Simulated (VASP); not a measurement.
**Zn6GaO8 (a cell with a defect): single point with PBE**

The system is Zn6GaO8 (a cell with a defect).

```
CELL_PARAMETERS angstrom
-3.20490 -5.55105 0.00000
4.80735 -2.77553 0.00000
0.00000 0.00000 5.12160
ATOMIC_POSITIONS crystal
Zn 0.54376 0.32299 0.00075
Zn 0.47049 0.68541 0.48661
Zn 0.26444 0.80501 0.97604
Zn 0.98780 0.68436 0.51729
Zn 0.77037 0.81994 0.00986
Zn 0.71322 0.18050 0.52151
O 0.45341 0.34720 0.37045
O 0.52131 0.65486 0.87050
O 0.21771 0.87216 0.36132
O 0.27980 0.15379 0.91115
O 0.94455 0.36508 0.37847
O 0.01142 0.65052 0.88787
O 0.73041 0.84865 0.38775
O 0.78074 0.14962 0.89025
Ga 0.16235 0.21421 0.23349
```

| Item | Value |
| --- | --- |
| Program | VASP 6.6.1 |
| Task | single point |
| Functional | PBE |
| Potentials or basis | VASP PAW PBE potentials, release 64 (Zn, O, Ga_d) |
| Cutoff | 520 eV |
| k mesh | 2 × 2 × 2 |
| Occupations | fermi-dirac, width 0.05 eV |
| Spin | no spin polarisation |
| Dipole correction | no |
| Charge | 1 |
| Further INCAR settings | LREAL = Auto; ALGO = Normal; EDIFF = 1e-06; NBANDS = 80; NELECT = 132.0 |

```yaml
Largest_force: 1.548 eV/Å
```

Forces in eV/Å, atoms in the order of the input:
```
Zn   0.080  0.013 -0.135
Zn   0.014 -0.001 -0.017
Zn   0.040  0.026 -0.123
Zn   0.006  0.085 -0.089
Zn   0.049 -0.020 -0.044
Zn   0.010  0.007 -0.151
O    0.103  0.337 -0.068
O    0.031 -0.016 -0.016
O    0.136 -0.046  0.018
O    0.133  0.072  0.054
O   -0.001  0.019 -0.238
O    0.066  0.051 -0.082
O    0.017  0.029 -0.074
O    0.071  0.139 -0.195
Ga  -0.755 -0.694  1.160
```

Levels at points of the mesh, in eV from the Fermi level:
```csv
k point,band 63,band 64,band 65,band 66,band 67,band 68,band 69,band 70
"(0.00, 0.00, 0.00)",-0.38,-0.23,0.16,0.29,0.31,1.75,5.78,6.32
"(0.50, 0.00, 0.00)",-0.58,-0.21,-0.05,0.02,0.19,3.60,3.94,6.79
"(0.00, 0.50, 0.00)",-0.37,-0.24,-0.15,-0.01,0.03,3.92,4.00,6.09
"(0.50, 0.50, 0.00)",-0.39,-0.31,-0.27,-0.17,-0.02,4.70,5.01,5.24
"(0.00, 0.00, 0.50)",-0.51,-0.29,-0.22,0.03,0.11,3.78,4.55,5.70
"(0.50, 0.00, 0.50)",-0.53,-0.50,-0.36,-0.31,-0.21,4.71,5.24,5.48
"(0.00, 0.50, 0.50)",-0.54,-0.53,-0.47,-0.38,-0.15,4.79,4.96,5.42
"(0.50, 0.50, 0.50)",-0.74,-0.56,-0.51,-0.48,-0.32,5.33,5.57,5.95
```

It took 2.3 min on 1 thread of Intel(R) Xeon(R) 6975P-C (Granite Rapids) (shared host), peak memory 0.3 GiB.

Caveat: the k points lie up to 0.61 Å⁻¹ apart, too coarse for converged energies and pressures of a metal; the cell carries a net charge on a neutralising background, which shifts energy and pressure; the cell is charged against a uniform background, so pressure and absolute levels hang on convention.
